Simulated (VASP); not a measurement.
A run of VASP 6.6.1:

Contents of POSCAR:

```
Si
1.0
    3.8106171709      0.0000000000      0.0000000000
   -1.9053085855      3.3000912741      0.0000000000
    1.9053085855     -1.1000304247      3.1818801659
Si
2
Direct
    0.0000000000      0.0000000000      0.0000000000
    0.7500000000      0.2500000000      0.7500000000
```

Contents of INCAR.step1:

```
SYSTEM = Si
PREC = Accurate
ENCUT = 520
ISMEAR = 0
SIGMA = 0.02
LREAL = .FALSE.
LASPH = .TRUE.
NELM = 100
NBANDS = 11
ISYM = 0
GGA = PE
ALGO = Normal
EDIFF = 1E-4
LWAVE = .TRUE.
LCHARG = .FALSE.
```

INCAR.step2

```
SYSTEM = Si
PREC = Accurate
ENCUT = 520
EDIFF = 1E-7
ISMEAR = 0
SIGMA = 0.02
LREAL = .FALSE.
LASPH = .TRUE.
NELM = 100
ALGO = Normal
ISIF = 2
LWAVE = .FALSE.
LCHARG = .TRUE.
METAGGA = R2SCAN
LMIXTAU = .TRUE.
LELF = .TRUE.
LVHAR = .TRUE.
NBANDS = 11
ISYM = 0
ISTART = 1
```

KPOINTS

```
regular mesh
0
G
  9 9 8
  0 0 0
```

Potentials or basis: VASP PAW PBE potentials, release 64 (Si).

Launch:

```bash
$ cat potpaw_PBE.64/Si/POTCAR > POTCAR
$ cp INCAR.step1 INCAR
$ mpirun -np 1 vasp_std > vasp.out
$ cp INCAR.step2 INCAR
$ mpirun -np 1 vasp_std > vasp.out
```

Hardware: 1 thread of Intel(R) Xeon(R) Platinum 8488C (Sapphire Rapids) (shared host).

Question: How long does it take, and how much memory?

Answer: Run time: 4.8 min on 1 thread of Intel(R) Xeon(R) Platinum 8488C (Sapphire Rapids), on a shared host, peak memory 0.24 GiB. Counts: k points 325.
